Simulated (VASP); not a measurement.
# InP in VASP: further runs, part 2 of 2

VASP 6.6.1. Earlier steps stand in the parts before.

## Step 4: Relaxation of the atoms, PBEsol

INCAR

```
ALGO     = Normal         # electronic algorithm
DIPOL    = 0.5 0.5 0.500
EDIFF    = 1E-7           # SCF threshold, eV
EDIFFG   = -0.03          # ionic threshold
ENCUT    = 450            # plane-wave cutoff, eV
GGA      = PS             # functional
GGA_COMPAT= False        
IBRION   = 2              # ionic algorithm
IDIPOL   = 3            
ISIF     = 2              # what is computed and relaxed
ISMEAR   = 0              # smearing method
LASPH    = True           # aspherical terms in the spheres
LCHARG   = False          # write CHGCAR
LDIPOL   = True         
LREAL    = False          # projectors in reciprocal space
LWAVE    = False          # write WAVECAR
NELM     = 120            # most SCF steps
NELMDL   = -8           
NELMIN   = 4            
NSW      = 90             # ionic steps
PREC     = Accurate       # precision mode
SIGMA    = 0.05           # smearing width, eV
```

KPOINTS

```
k-points
0
Gamma
  7 7 1
```

POSCAR

```
InP
1.0
    4.1565024027      0.0000000000      0.0000000000
    0.0000000000      4.1565024027      0.0000000000
    0.0000000000      0.0000000000     24.3477275875
P In
3 3
Selective dynamics
Direct
    0.0000000000      0.5000000000      0.3491085552  F F F
    0.5000000000      0.0000000000      0.4698217110  F F F
    0.0000000000      0.5000000000      0.5905348669  T T T
    0.5000000000      0.5000000000      0.4094651331  F F F
    0.0000000000      0.0000000000      0.5301782890  T T T
    0.5000000000      0.5000000000      0.6508914448  T T T
```

Potentials or basis: VASP PAW PBE potentials, release 64 (P, In_d).

On the command line:

```sh
> cat potpaw_PBE.64/P/POTCAR potpaw_PBE.64/In_d/POTCAR > POTCAR
> mpirun -np 1 vasp_std > vasp.out
```

OUTCAR:

```text
EDIFF = 1E-7
   EDIFFG = -0.03
   ENCUT = 450
   GGA = PS
   IBRION = 2
   ISIF = 2
   ISMEAR = 0
   LASPH = True
   LREAL = False
   NELM = 120
   NELMDL = -8
   NELMIN = 4
   NSW = 90
   PREC = Accurate

 ion  position               nearest neighbor table
   1  0.000  0.500  0.349-   4 2.55   4 2.55
   2  0.500  0.000  0.470-   4 2.55   4 2.55   5 2.55   5 2.55
   3  0.000  0.500  0.591-   5 2.55   6 2.55   5 2.55   6 2.55
   4  0.500  0.500  0.409-   1 2.55   2 2.55   2 2.55   1 2.55
   5  0.000  0.000  0.530-   3 2.55   3 2.55   2 2.55   2 2.55
   6  0.500  0.500  0.651-   3 2.55   3 2.55

  LATTYP: Found a simple tetragonal cell.
 ALAT       =     4.1565024027
 C/A-ratio  =     5.8577441388

  Lattice vectors:

 A1 = (   4.1565024027,   0.0000000000,   0.0000000000)
 A2 = (   0.0000000000,   4.1565024027,   0.0000000000)
 A3 = (   0.0000000000,   0.0000000000,  24.3477275875)

Analysis of symmetry for initial positions (statically):
=====================================================================
 Subroutine PRICEL returns:
 Original cell was already a primitive cell.

 Routine SETGRP: Setting up the symmetry group for a
 simple tetragonal supercell.

 Subroutine GETGRP returns: Found  4 space group operations
 (whereof  4 operations were pure point group operations)
 out of a pool of 16 trial point group operations.

The static configuration has the point symmetry C_2v.

Analysis of symmetry for dynamics (positions and initial velocities):
=====================================================================
 Subroutine PRICEL returns:
 Original cell was already a primitive cell.

 Routine SETGRP: Setting up the symmetry group for a
 simple tetragonal supercell.

 Subroutine GETGRP returns: Found  4 space group operations
 (whereof  4 operations were pure point group operations)
 out of a pool of 16 trial point group operations.

The dynamic configuration has the point symmetry C_2v.

Analysis of constrained symmetry for selective dynamics:
=====================================================================
 Subroutine PRICEL returns:
 Original cell was already a primitive cell.

 Routine SETGRP: Setting up the symmetry group for a
 simple tetragonal supercell.

 Subroutine GETGRP returns: Found  4 space group operations
 (whereof  4 operations were pure point group operations)
 out of a pool of 16 trial point group operations.

The constrained configuration has the point symmetry C_2v.

 Subroutine INISYM returns: Found  4 space group operations
 (whereof  4 operations are pure point group operations),
 and found     1 'primitive' translations

----------------------------------------------------------------------------------------

                                     Primitive cell

  volume of cell :     420.6438

  direct lattice vectors                    reciprocal lattice vectors
     4.156502403  0.000000000  0.000000000     0.240586893  0.000000000  0.000000000
     0.000000000  4.156502403  0.000000000     0.000000000  0.240586893  0.000000000
     0.000000000  0.000000000 24.347727587     0.000000000  0.000000000  0.041071595

  length of vectors
[... 67 lines left out ...]
   dimension x,y,z NGXF=    60 NGYF=   60 NGZF=  336
   ions per type =               3   3
   NGX,Y,Z   is equivalent  to a cutoff of  12.00, 12.00, 11.47 a.u.
   NGXF,Y,Z  is equivalent  to a cutoff of  24.00, 24.00, 22.94 a.u.
 SYSTEM =  unknown system
   PREC   = accura    normal or accurate (medium, high low for compatibility)
   ISTART =      0    job   : 0-new  1-cont  2-samecut
   ICHARG =      2    charge: 1-file 2-atom 10-const
   ISPIN  =      1    spin polarized calculation?
   LNONCOLLINEAR =      F non collinear calculations
   LSORBIT =      F    spin-orbit coupling
   LASPH  =      T    aspherical Exc in radial PAW
   ENCUT  =  450.0 eV  33.07 Ry    5.75 a.u.   7.19  7.19 42.11*2*pi/ulx,y,z
   NELM   =    120;   NELMIN=  4; NELMDL= -8     # of ELM steps
   EDIFF  = 0.1E-06   stopping-criterion for ELM
   LREAL  =      F    real-space projection
   EDIFFG = -.3E-01   stopping-criterion for IOM
   NSW    =     90    number of steps for IOM
   IBRION =      2    ionic relax: 0-MD 1-quasi-New 2-CG
   NFREE  =      1    steps in history (QN), initial steepest desc. (CG)
   ISIF   =      2    stress and relaxation
   ISYM   =      2    0-nonsym 1-usesym 2-fastsym
   POTIM  = 0.5000    time-step for ionic-motion
   TEBEG  =    0.0;   TEEND  =   0.0 temperature during run
   PSTRESS=    0.0 pullay stress
   NELECT =      54.0000    total number of electrons
   NUPDOWN=      -1.0000    fix difference up-down
   EMIN   =  10.00;   EMAX   =-10.00  energy-range for DOS
   EFERMI =   0.00;   METHOD = LEGACY
   ISMEAR =     0;   SIGMA  =   0.05  broadening in eV -4-tet -1-fermi 0-gaus
   EFERMI_NEDOS =   21; number of points for ismear=-14 and -15
   IALGO  =     38    algorithm
   IMIX   =      4    mixing-type and parameters
     AMIX     =   0.40;   BMIX     =  1.00
     AMIX_MAG =   1.60;   BMIX_MAG =  1.00
  volume/ion in A,a.u.               =      70.11       473.11
  Fermi-wavevector in a.u.,A,eV,Ry     =   0.825850  1.560630  9.279561  0.682028
  Thomas-Fermi vector in A             =   1.937780
   LORBIT       =      0    0 simple, 1 ext, 2 COOP (PROOUT), +10 PAW based schemes
   GGA     = PS    functional components
   LHFCALC =     F    Hartree Fock is set to
   AEXX    =    0.0000 exact exchange contribution
   IVDW    =     0    specifies the selected vdW correction
   LEPSILON=     F    determine dielectric tensor
   LRPA    =     F    only Hartree local field effects (RPA)
 conjugate gradient relaxation of ions
 non-spin polarized calculation
 Gauss-broadening in eV      SIGMA  =   0.05
  energy-cutoff  :      450.00
  volume of cell :      420.64
 maximum number of plane-waves:      9138
 NGX is ok and might be reduce to    30

--------------------------------------- Ionic step        1  -------------------------------------------

 number of electron      53.9999998 magnetization

 Free energy of the ion-electron system (eV)
  ---------------------------------------------------
  ext. energy  EPLUGINS =         0.00000000
  ---------------------------------------------------
  free energy    TOTEN  =       -23.77075808 eV

  energy without entropy =      -23.75697500  energy(sigma->0) =      -23.76386654

------------------------ aborting loop because EDIFF is reached ----------------------------------------

  FORCE on cell =-STRESS in cart. coord.  units (eV):
  Direction    XX          YY          ZZ          XY          YZ          ZX
  --------------------------------------------------------------------------------------
  -------------------------------------------------------------------------------------
  Total       -0.4608276     -1.1268288      0.4619413      0.0000000      0.0000000      0.0000000
  in kB       -1.7552321     -4.2919437      1.7594741      0.0000000      0.0000000      0.0000000
  external PRESSURE =      -1.4292339 kB  Pullay stress =       0.0000000 kB
[... 187 lines left out ...]
--------------------------------------- Ionic step        6  -------------------------------------------

 number of electron      54.0000005 magnetization

 dipolmoment           0.000000      0.000000     -0.162904 electrons x Angstroem

 Free energy of the ion-electron system (eV)
  ---------------------------------------------------
  ext. energy  EPLUGINS =         0.00000000
  ---------------------------------------------------
  free energy    TOTEN  =       -23.78871841 eV

  energy without entropy =      -23.77550107  energy(sigma->0) =      -23.78210974

 E-fermi :  -1.5691     XC(G=0):  -4.1079

 val. band max:       -1.5694442576   @ k =   0.2857   0.2857   0.0000
 cond. band min:      -1.5689992134   @ k =   0.4286   0.2857   0.0000
 fundamental gap:      0.0004450443
 Fermi energy:        -1.5691135236

 k-point     1 :       0.0000    0.0000    0.0000
  band No.  band energies     occupation
      1     -15.9789      2.00000
      2     -15.8946      2.00000
      3     -15.8136      2.00000
      4     -15.8020      2.00000
      5     -15.7629      2.00000
      6     -15.7612      2.00000
[... 549 lines left out ...]
     31       1.4016      0.00000
     32       2.1148      0.00000

------------------------ aborting loop because EDIFF is reached ----------------------------------------

 vacuum level on the upper side and lower side of the slab       (xc-potential included)        -0.839         0.827

  FORCE on cell =-STRESS in cart. coord.  units (eV):
  Direction    XX          YY          ZZ          XY          YZ          ZX
  --------------------------------------------------------------------------------------
  -------------------------------------------------------------------------------------
  Total       -0.3659264     -1.4620294      0.1627922      0.0000000      0.0000000      0.0000000
  in kB       -1.3937657     -5.5686789      0.6200542      0.0000000      0.0000000      0.0000000
  external PRESSURE =      -2.1141301 kB  Pullay stress =       0.0000000 kB
[... 21 lines left out ...]
  FREE ENERGIE OF THE ION-ELECTRON SYSTEM (eV)
  ---------------------------------------------------
  free  energy   TOTEN  =       -23.7887184082 eV

  energy  without entropy=      -23.7755010725  energy(sigma->0) =      -23.78210974

 reached required accuracy - stopping structural energy minimisation

 vacuum level on the upper side and lower side of the slab         2.893         4.599
```

It took 19 min on 1 thread of Oxide Virtual Turin-like, shared host; peak memory 0.46 GiB.

Results:

| Property | Result |
| --- | --- |
| Free energy | -23.7887 eV |
| Energy gained by relaxing | 3.0 meV/atom |
| Ionic steps | 6 |
| Band gap on the k mesh | zero (bands 27 and 28 overlap by 0.40 eV) |

Step by step:
```tsv
step	energy change (eV)	largest force on free atoms (eV/Å)	pressure (GPa)
1	0.0000	0.4943	-0.14
2	-0.0120	0.2621	-0.17
3	-0.0174	0.0653	-0.19
4	-0.0174	0.0699	-0.19
5	-0.0178	0.0434	-0.20
6	-0.0180	0.0239	-0.21
```

Final structure:
```
P In
1.0
     4.15650    0.00000    0.00000
     0.00000    4.15650    0.00000
     0.00000    0.00000   24.34773
P In
3 3
Direct
  0.00000 0.50000 0.34911
  0.50000 0.00000 0.46982
  0.00000 0.50000 0.59027
  0.50000 0.50000 0.40947
  0.00000 0.00000 0.52810
  0.50000 0.50000 0.65246
```

Caveat: the PAW data sets were made with another functional, which shifts forces and pressure a little; spin-orbit coupling is left out, which moves the levels of the heavy elements.

## Step 5: Overview

```csv
task,cell,k mesh,cutoff (eV),atoms held fixed (from 0),gap on the mesh (eV),largest force (eV/Å)
single point,"a = 4.157, b = 4.157, c = 25.287 Å, 8 atoms, atomic positions A",8 × 8 × 1,520,-,none,0.48
single point,"a = 4.157, b = 4.157, c = 25.287 Å, 8 atoms, atomic positions B",8 × 8 × 1,520,-,none,0.02
relaxation of the atoms,"atoms relaxed from a = 4.157, b = 4.157, c = 24.348 Å, 6 atoms, atomic positions C",7 × 7 × 1,450,"[0, 1, 3]",none,-
```

Alike in all rows: level PBEsol; potentials or basis VASP PAW PBE potentials, release 64 (P, In_d); no spin polarisation; smearing gaussian 0.05 eV.

Caveats: the PAW data sets were made with another functional, which shifts forces and pressure a little; spin-orbit coupling is left out, which moves the levels of the heavy elements.

Absolute energies hang on the potentials; compare differences alone.

The gap in the log of VASP goes by the Fermi energy; the results here count the filled bands.